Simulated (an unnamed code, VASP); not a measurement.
**AlBAs2: VASP beside the unnamed code**

```
CELL_PARAMETERS angstrom
3.73268 0.00000 0.00000
0.00000 3.73268 0.00000
0.00000 0.00000 5.51915
ATOMIC_POSITIONS crystal
B 0.00000 0.00000 0.00000
As 0.00000 0.50000 0.21287
As 0.50000 0.00000 0.78713
Al 0.50000 0.50000 0.50000
```

Alike in both runs: task single point; functional r2SCAN; k mesh 6 × 6 × 4; no spin polarisation.

```csv
,VASP,unnamed code
version,VASP 6.6.1,unnamed code
potentials or method,"VASP PAW PBE potentials, release 64 (B, As, Al)","plane waves, PAW"
plane-wave cutoff (eV),520,500
occupations,"gaussian, width 0.01 eV",fixed
valence electrons in the cell,16,36
```

The unnamed code gave:

| Property | Result |
| --- | --- |
| gap on the k mesh at the Fermi level (eV) | 0.80 |
| pressure (GPa) | -5.1 |
| rms of the force components (eV/Å) | 0.037 |

Problem. Which values does VASP return?

Solution. gap on the k mesh at the Fermi level (eV): 0.80; pressure (GPa): -5.1; rms of the force components (eV/Å): 0.044.

VASP's potentials were made for PBE, not for r2SCAN. VASP's potentials hold 16 valence electrons a cell and the unnamed code's 36, so a difference there can come from the potentials and not from the codes.

Time and hardware:

|  | VASP | unnamed code |
| --- | --- | --- |
| wall time | not given | 4.4 s |
| run on | 1 core | 2 threads |
| processor | AMD EPYC 7R13 | Intel Xeon 6975P-C (Granite Rapids) |
| launch command | `mpirun -np 1 vasp_std > vasp.out` | `dft run input.yaml --threads 2 --pin off --max-ram 2764MiB --backend cpu --events-out ev --progress --plain --runs-dir out` |

Each run was timed once on a host shared with other jobs, which can slow it. A run may also have computed things that aren't shown. The unnamed code was a development build.
